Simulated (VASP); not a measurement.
# SnO in VASP: further runs

Runs on SnO. Level: PBE+D3(BJ). Tasks: single point.

Everything below comes from runs of VASP 6.6.1. Logs are shortened: lines on timing, memory, paths and dates and some standing lists are left out, and cuts for length are marked.

**1. The cell of the first run**

The cell holds a slab with vacuum, 8 atoms: a = 3.820 Å, b = 3.820 Å, c = 22.226 Å, α = 90.00°, β = 90.00°, γ = 90.00°.

**2. Single point, PBE+D3(BJ) (layers slid over each other, then relaxed in part)**

INCAR

```
SYSTEM = SnO
PREC     = Accurate       ! precision mode
ENCUT    = 520            ! plane-wave cutoff, eV
EDIFF    = 1E-6           ! SCF threshold, eV
ISMEAR   = 0              ! smearing method
SIGMA    = 0.05           ! smearing width, eV
LREAL    = .FALSE.        ! projectors in reciprocal space
LASPH    = .TRUE.         ! aspherical terms in the spheres
NELM     = 120            ! most SCF steps
ALGO     = Normal         ! electronic algorithm
ISIF     = 2              ! what is computed and relaxed
LWAVE    = .FALSE.        ! write WAVECAR
LCHARG   = .FALSE.        ! write CHGCAR
LDIPOL   = .TRUE.       
IDIPOL   = 3            
DIPOL    = 0.5 0.5 0.408
GGA      = PE             ! functional
IVDW     = 12             ! dispersion correction
NBANDS   = 50             ! bands
GGA_COMPAT= .FALSE.      
NELMDL   = -8
```

KPOINTS

```
regular mesh
0
G
  7 7 1
  0 0 0
```

POSCAR

```
SnO
1.0
    3.8201631401      0.0000000000      0.0000000000
    0.0000000000      3.8201631401      0.0000000000
    0.0000000000      0.0000000000     22.2260824966
Sn O
4 4
Direct
    0.7500000000      0.2500000000      0.2024648294
    0.2500000000      0.7500000000      0.3087309625
    0.2500000000      0.8750000000      0.5072311698
   -0.2500000000      1.3750000000      0.6134969501
    0.2500000000      0.2500000000      0.2555968919
    0.7500000000      0.7500000000      0.2555972886
   -0.2500000000      0.8750000000      0.5603660385
    0.2500000000      1.3750000000      0.5603664330
```

Potentials or basis: VASP PAW PBE potentials, release 64 (Sn_d, O).

The run is started by

```
$ cat potpaw_PBE.64/Sn_d/POTCAR potpaw_PBE.64/O/POTCAR > POTCAR
$ mpirun -np 1 vasp_std > vasp.out
```

OUTCAR:

```text
SYSTEM = SnO
   PREC = Accurate
   ENCUT = 520
   EDIFF = 1E-6
   ISMEAR = 0
   LREAL = .FALSE.
   LASPH = .TRUE.
   NELM = 120
   ISIF = 2
   GGA = PE
   IVDW = 12
   NELMDL = -8
 IVDW          = 12

 ion  position               nearest neighbor table
   1  0.750  0.250  0.202-   5 2.25   5 2.25   6 2.25   6 2.25   2 3.59   2 3.59   2 3.59   2 3.59

   2  0.250  0.750  0.309-   6 2.25   6 2.25   5 2.25   5 2.25   1 3.59   1 3.59   1 3.59   1 3.59

   3  0.250  0.875  0.507-   7 2.25   7 2.25   8 2.25   8 2.25   4 3.59   4 3.59   4 3.59   4 3.59

   4  0.750  0.375  0.613-   8 2.25   8 2.25   7 2.25   7 2.25   3 3.59   3 3.59   3 3.59   3 3.59

   5  0.250  0.250  0.256-   1 2.25   1 2.25   2 2.25   2 2.25
   6  0.750  0.750  0.256-   1 2.25   1 2.25   2 2.25   2 2.25
   7  0.750  0.875  0.560-   4 2.25   4 2.25   3 2.25   3 2.25
   8  0.250  0.375  0.560-   4 2.25   4 2.25   3 2.25   3 2.25

  LATTYP: Found a simple tetragonal cell.
 ALAT       =     3.8201631401
 C/A-ratio  =     5.8180977308

  Lattice vectors:

 A1 = (   3.8201631401,   0.0000000000,   0.0000000000)
 A2 = (   0.0000000000,   3.8201631401,   0.0000000000)
 A3 = (   0.0000000000,   0.0000000000,  22.2260824966)

Analysis of symmetry for initial positions (statically):
=====================================================================
 Subroutine PRICEL returns:
 Original cell was already a primitive cell.

 Routine SETGRP: Setting up the symmetry group for a
 simple tetragonal supercell.

 Subroutine GETGRP returns: Found  4 space group operations
 (whereof  1 operations were pure point group operations)
 out of a pool of 16 trial point group operations.

The static configuration has the point symmetry C_1 .
 The point group associated with its full space group is C_2h.

Analysis of symmetry for dynamics (positions and initial velocities):
=====================================================================
 Subroutine PRICEL returns:
 Original cell was already a primitive cell.

 Routine SETGRP: Setting up the symmetry group for a
 simple tetragonal supercell.

 Subroutine GETGRP returns: Found  4 space group operations
 (whereof  1 operations were pure point group operations)
 out of a pool of 16 trial point group operations.

The dynamic configuration has the point symmetry C_1 .
 The point group associated with its full space group is C_2h.

 Subroutine INISYM returns: Found  4 space group operations
 (whereof  1 operations are pure point group operations),
 and found     1 'primitive' translations

----------------------------------------------------------------------------------------

                                     Primitive cell

  volume of cell :     324.3596

  direct lattice vectors                    reciprocal lattice vectors
     3.820163140  0.000000000  0.000000000     0.261768925  0.000000000  0.000000000
     0.000000000  3.820163140  0.000000000     0.000000000  0.261768925  0.000000000
     0.000000000  0.000000000 22.226082497     0.000000000  0.000000000  0.044992184

  length of vectors
     3.820163140  3.820163140 22.226082497     0.261768925  0.261768925  0.044992184

  position of ions in fractional coordinates (direct lattice)
     0.750000000  0.250000000  0.202464829
     0.250000000  0.750000000  0.308730963
     0.250000000  0.875000000  0.507231170
     0.750000000  0.375000000  0.613496950
     0.250000000  0.250000000  0.255596892
     0.750000000  0.750000000  0.255597289
     0.750000000  0.875000000  0.560366038
     0.250000000  0.375000000  0.560366433

  ion indices of the primitive-cell ions
   primitive index   ion index
                 1           1
                 2           2
                 3           3
                 4           4
                 5           5
                 6           6
                 7           7
                 8           8

----------------------------------------------------------------------------------------

 KPOINTS: regular mesh

Automatic generation of k-mesh.
 Grid dimensions read from file:
 generate k-points for:    7    7    1

 Generating k-lattice:

  Cartesian coordinates                     Fractional coordinates (reciprocal lattice)
     0.037395561  0.000000000  0.000000000     0.142857143  0.000000000  0.000000000
     0.000000000  0.037395561  0.000000000     0.000000000  0.142857143  0.000000000
     0.000000000  0.000000000  0.044992184     0.000000000  0.000000000  1.000000000

  Length of vectors
     0.037395561  0.037395561  0.044992184

  Shift w.r.t. Gamma in fractional coordinates (k-lattice)
     0.000000000  0.000000000  0.000000000

 Subroutine IBZKPT returns following result:
 ===========================================

 Found     16 irreducible k-points:

 Following reciprocal coordinates:
            Coordinates               Weight
  0.000000  0.000000  0.000000      1.000000
  0.142857  0.000000  0.000000      2.000000
  0.000000  0.142857  0.000000      2.000000
  0.285714  0.000000  0.000000      2.000000
  0.000000  0.285714  0.000000      2.000000
  0.428571  0.000000  0.000000      2.000000
[... 8 lines left out ...]
 -0.285714  0.428571  0.000000      4.000000
  0.428571  0.428571  0.000000      4.000000
   k-points           NKPTS =     16   k-points in BZ     NKDIM =     16   number of bands    NBANDS=     50
   number of dos      NEDOS =    301   number of ions     NIONS =      8
   total plane-waves  NPLWV = 131712
   dimension x,y,z NGX =    28 NGY =   28 NGZ =  168
   dimension x,y,z NGXF=    56 NGYF=   56 NGZF=  336
   ions per type =               4   4
   NGX,Y,Z   is equivalent  to a cutoff of  12.19, 12.19, 12.57 a.u.
   NGXF,Y,Z  is equivalent  to a cutoff of  24.37, 24.37, 25.13 a.u.
 SYSTEM =  SnO
   PREC   = accura    normal or accurate (medium, high low for compatibility)
   ISTART =      0    job   : 0-new  1-cont  2-samecut
   ICHARG =      2    charge: 1-file 2-atom 10-const
   ISPIN  =      1    spin polarized calculation?
   LNONCOLLINEAR =      F non collinear calculations
   LSORBIT =      F    spin-orbit coupling
   LASPH  =      T    aspherical Exc in radial PAW
   ENCUT  =  520.0 eV  38.22 Ry    6.18 a.u.   7.10  7.10 41.33*2*pi/ulx,y,z
   NELM   =    120;   NELMIN=  2; NELMDL= -8     # of ELM steps
   EDIFF  = 0.1E-05   stopping-criterion for ELM
   LREAL  =      F    real-space projection
   EDIFFG = 0.1E-04   stopping-criterion for IOM
   NSW    =      0    number of steps for IOM
   IBRION =     -1    ionic relax: 0-MD 1-quasi-New 2-CG
   NFREE  =      0    steps in history (QN), initial steepest desc. (CG)
   ISIF   =      2    stress and relaxation
   ISYM   =      2    0-nonsym 1-usesym 2-fastsym
   POTIM  = 0.5000    time-step for ionic-motion
   TEBEG  =    0.0;   TEEND  =   0.0 temperature during run
   PSTRESS=    0.0 pullay stress
   NELECT =      80.0000    total number of electrons
   NUPDOWN=      -1.0000    fix difference up-down
   EMIN   =  10.00;   EMAX   =-10.00  energy-range for DOS
   EFERMI =   0.00;   METHOD = LEGACY
   ISMEAR =     0;   SIGMA  =   0.05  broadening in eV -4-tet -1-fermi 0-gaus
   EFERMI_NEDOS =   21; number of points for ismear=-14 and -15
   IALGO  =     38    algorithm
   IMIX   =      4    mixing-type and parameters
     AMIX     =   0.40;   BMIX     =  1.00
     AMIX_MAG =   1.60;   BMIX_MAG =  1.00
  volume/ion in A,a.u.               =      40.54       273.61
  Fermi-wavevector in a.u.,A,eV,Ry     =   1.026666  1.940118 14.341131  1.054043
  Thomas-Fermi vector in A             =   2.160571
   LORBIT       =      0    0 simple, 1 ext, 2 COOP (PROOUT), +10 PAW based schemes
   GGA     = PE    functional components
   LHFCALC =     F    Hartree Fock is set to
   AEXX    =    0.0000 exact exchange contribution
   IVDW    =    12    specifies the selected vdW correction
   LEPSILON=     F    determine dielectric tensor
   LRPA    =     F    only Hartree local field effects (RPA)
 non-spin polarized calculation
 Gauss-broadening in eV      SIGMA  =   0.05
  energy-cutoff  :      520.00
  volume of cell :      324.36
 maximum number of plane-waves:      8769
   NGX = 15   NGY = 15   NGZ = 83

 dipolmoment           0.000000      0.000000      0.000016 electrons x Angstroem

 number of electron      79.9999970 magnetization

 dipolmoment           0.000000      0.000000     -0.000419 electrons x Angstroem

 Free energy of the ion-electron system (eV)
  ---------------------------------------------------
  ext. energy  EPLUGINS =         0.00000000
  ---------------------------------------------------
  free energy    TOTEN  =       -45.14477331 eV

  energy without entropy =      -45.14477331  energy(sigma->0) =      -45.14477331

 E-fermi :   0.0466     XC(G=0):  -5.3349

 val. band max:       -0.2304839998   @ k =   0.1429   0.1429   0.0000
 cond. band min:       2.3307428893   @ k =   0.0000   0.0000   0.0000
 fundamental gap:      2.5612268891
 Fermi energy:         0.0466366372

 k-point     1 :       0.0000    0.0000    0.0000
  band No.  band energies     occupation
      1     -21.0472      2.00000
      2     -21.0445      2.00000
      3     -20.6855      2.00000
      4     -20.6827      2.00000
      5     -20.6482      2.00000
      6     -20.6481      2.00000
[... 42 lines left out ...]
     49       5.2195      0.00000
     50       5.2198      0.00000

 k-point     2 :       0.1429    0.0000    0.0000
  band No.  band energies     occupation
      1     -21.0383      2.00000
      2     -21.0355      2.00000
      3     -20.6862      2.00000
      4     -20.6835      2.00000
      5     -20.6499      2.00000
      6     -20.6472      2.00000
[... 734 lines left out ...]
 k-point    16 :       0.4286    0.4286    0.0000
  band No.  band energies     occupation
      1     -20.9882      2.00000
      2     -20.9854      2.00000
      3     -20.9742      2.00000
      4     -20.9714      2.00000
      5     -20.6532      2.00000
      6     -20.6502      2.00000
[... 42 lines left out ...]
     49       6.0278      0.00000
     50       6.0620      0.00000

------------------------ aborting loop because EDIFF is reached ----------------------------------------

 vacuum level on the upper side and lower side of the slab       (xc-potential included)        -0.158        -0.153

 Edisp (eV)   -1.22055

 E8    (eV) :    -0.5393

  FORCE on cell =-STRESS in cart. coord.  units (eV):
  Direction    XX          YY          ZZ          XY          YZ          ZX
  --------------------------------------------------------------------------------------
  -------------------------------------------------------------------------------------
  Total       0.23112     0.23891     0.29477     0.00000     0.11736     0.00000
  in kB       1.14162     1.18009     1.45602     0.00000     0.57970     0.00000
  external pressure =        1.26 kB  Pullay stress =        0.00 kB

 VOLUME and BASIS-vectors are now :
 -----------------------------------------------------------------------------
  energy-cutoff  :      520.00
  volume of cell :      324.36
      direct lattice vectors                 reciprocal lattice vectors
     3.820163140  0.000000000  0.000000000     0.261768925  0.000000000  0.000000000
     0.000000000  3.820163140  0.000000000     0.000000000  0.261768925  0.000000000
     0.000000000  0.000000000 22.226082497     0.000000000  0.000000000  0.044992184

 POSITION                                       TOTAL-FORCE (eV/Angst)
 -----------------------------------------------------------------------------------
      2.86512      0.95504      4.50000         0.000000     -0.002182     -0.097309
      0.95504      2.86512      6.86188         0.000000     -0.011729      0.097216
      0.95504      3.34264     11.27376         0.000000      0.011729     -0.097216
      2.86512      1.43256     13.63563         0.000000      0.002182      0.097309
      0.95504      0.95504      5.68092         0.000000     -0.011071      0.000503
      2.86512      2.86512      5.68093         0.000000      0.004309      0.000488
      2.86512      3.34264     12.45474         0.000000     -0.004309     -0.000488
      0.95504      1.43256     12.45475         0.000000      0.011071     -0.000503
 -----------------------------------------------------------------------------------
    total drift:                                0.000000      0.000008     -0.138736

  FREE ENERGIE OF THE ION-ELECTRON SYSTEM (eV)
  ---------------------------------------------------
  free  energy   TOTEN  =       -46.3653190506 eV

  energy  without entropy=      -46.3653190506  energy(sigma->0) =      -46.36531905

 vacuum level on the upper side and lower side of the slab         4.803         4.808
```

Wall time 6.3 min (1 thread of Oxide Virtual Turin-like, shared host); peak memory 0.42 GiB.

Results:

* Free energy: -46.3653 eV
* Largest force: 0.098 eV/Å
* Band gap on the k mesh: 2.56 eV (least direct gap 2.60 eV)
* Dispersion energy per atom: -0.153 eV

Forces in eV/Å, atoms in the order of the input:
```
Sn   0.000 -0.002 -0.097
Sn   0.000 -0.012  0.097
Sn   0.000  0.012 -0.097
Sn   0.000  0.002  0.097
O    0.000 -0.011  0.001
O    0.000  0.004  0.000
O    0.000 -0.004  0.000
O    0.000  0.011 -0.001
```

Caveat: the cell differs from its parent crystal (layers slid over each other, then relaxed in part); spin-orbit coupling is left out, which moves the levels of the heavy elements.

**3. Single point, PBE+D3(BJ) (layers slid over each other, then relaxed in part)**

INCAR

```
PREC     = Accurate       # precision mode
ENCUT    = 520            # plane-wave cutoff, eV
EDIFF    = 1E-6           # SCF threshold, eV
ISMEAR   = 0              # smearing method
SIGMA    = 0.05           # smearing width, eV
LREAL    = False          # projectors in reciprocal space
LASPH    = True           # aspherical terms in the spheres
NELM     = 120            # most SCF steps
ALGO     = Normal         # electronic algorithm
ISIF     = 2              # what is computed and relaxed
LWAVE    = False          # write WAVECAR
LCHARG   = False          # write CHGCAR
LDIPOL   = True         
IDIPOL   = 3            
DIPOL    = 0.5 0.5 0.395
GGA      = PE             # functional
IVDW     = 12             # dispersion correction
NBANDS   = 50             # bands
GGA_COMPAT= False        
NELMDL   = -8
```

KPOINTS

```
regular mesh
0
Gamma
  7 7 1
```

POSCAR

```
SnO
1.0
    3.8201631401      0.0000000000      0.0000000000
    0.0000000000      3.8201631401      0.0000000000
    0.0000000000      0.0000000000     22.2260824966
Sn O
4 4
Direct
    0.7500000000      0.2500000000      0.2024648294
    0.2500000000      0.7500000000      0.3086471468
    0.2500000000      1.1250000000      0.4816729539
   -0.2500000000      1.6250000000      0.5878566367
    0.2500000000      0.2500000000      0.2555687920
    0.7500000000      0.7500000000      0.2555874511
   -0.2500000000      1.1250000000      0.5347334895
    0.2500000000      1.6250000000      0.5347520971
```

Potentials or basis: VASP PAW PBE potentials, release 64 (Sn_d, O).

The run is started by

```
$ cat potpaw_PBE.64/Sn_d/POTCAR potpaw_PBE.64/O/POTCAR > POTCAR
$ mpirun -np 1 vasp_std > vasp.out
```

Run time: 7.9 min. Hardware: 1 thread of Oxide Virtual Turin-like, shared host; peak memory 0.42 GiB.

It converged, with:

```
Free energy                : -46.4135 eV
Largest force              : 0.109 eV/Å
Band gap on the k mesh     : 2.17 eV (least direct gap 2.38 eV)
Dispersion energy per atom : -0.159 eV
```

Forces in eV/Å, atoms in the order of the input:
```
Sn   0.000 -0.007 -0.098
Sn   0.000 -0.048  0.098
Sn   0.000  0.048 -0.098
Sn   0.000  0.007  0.098
O    0.000 -0.036  0.001
O    0.000  0.015  0.001
O    0.000 -0.015 -0.001
O    0.000  0.036 -0.001
```

Levels at points of the mesh, in eV from the valence-band top:
```
           k point  band 38  band 39  band 40  band 41  band 42  band 43
(0.00, 0.00, 0.00)    -2.07    -0.80    -0.05     2.43     2.74     2.75
```

Caveat: the cell differs from its parent crystal (layers slid over each other, then relaxed in part); spin-orbit coupling is left out, which moves the levels of the heavy elements.
